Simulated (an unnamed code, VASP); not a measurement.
# One calculation of Hf, two programs

```
Hf
1.0
     3.11840    0.00000    0.00000
    -1.55920    2.70061    0.00000
     0.00000    0.00000    4.94755
Hf
2
Cartesian
  0.0000 1.8004 1.2369
  1.5592 0.9002 3.7107
```

Alike in both runs: task single point; functional LDA; k mesh 12 × 12 × 7; occupations fermi-dirac, width 0.1 eV; no spin polarisation.

|  | VASP | unnamed code |
| --- | --- | --- |
| version | VASP 6.6.1 | unnamed code |
| potentials or method | VASP PAW LDA potentials, release 64 (Hf_pv), cutoff 520 eV | plane waves (420 eV) with PAW, scalar-relativistic |
| valence electrons in the cell | 20 | 52 |

VASP gave:

```
pressure (GPa)                                                : 0.1
traceless stress, the component that is largest in VASP (GPa) : 0.05
```

Task: Which values does the unnamed code return?

Result: Pressure (GPa): 0.0; traceless stress, the component that is largest in VASP (GPa): 0.07.

LDA's correlation is that of Perdew and Zunger in VASP and of Perdew and Wang (1992) in the unnamed code. VASP's potentials hold 20 valence electrons a cell and the unnamed code's 52, so a difference there can come from the potentials and not from the codes.

Spin-orbit coupling is off throughout.

How long it took:

|  | VASP | unnamed code |
| --- | --- | --- |
| wall time | not given | 2.7 s |
| run on | 1 core | 2 threads |
| processor | AMD EPYC 7R13 | Arm Neoverse V2 |
| launch command | `mpirun -np 1 vasp_std > vasp.out` | `dft run input.yaml --threads 2 --pin off --max-ram 5120MiB --backend cpu --events-out ev --progress --plain --runs-dir out` |

Each time is that of a single run on a host shared with other jobs, which can slow it. A time includes anything else that the run computed. The unnamed code was a development build.
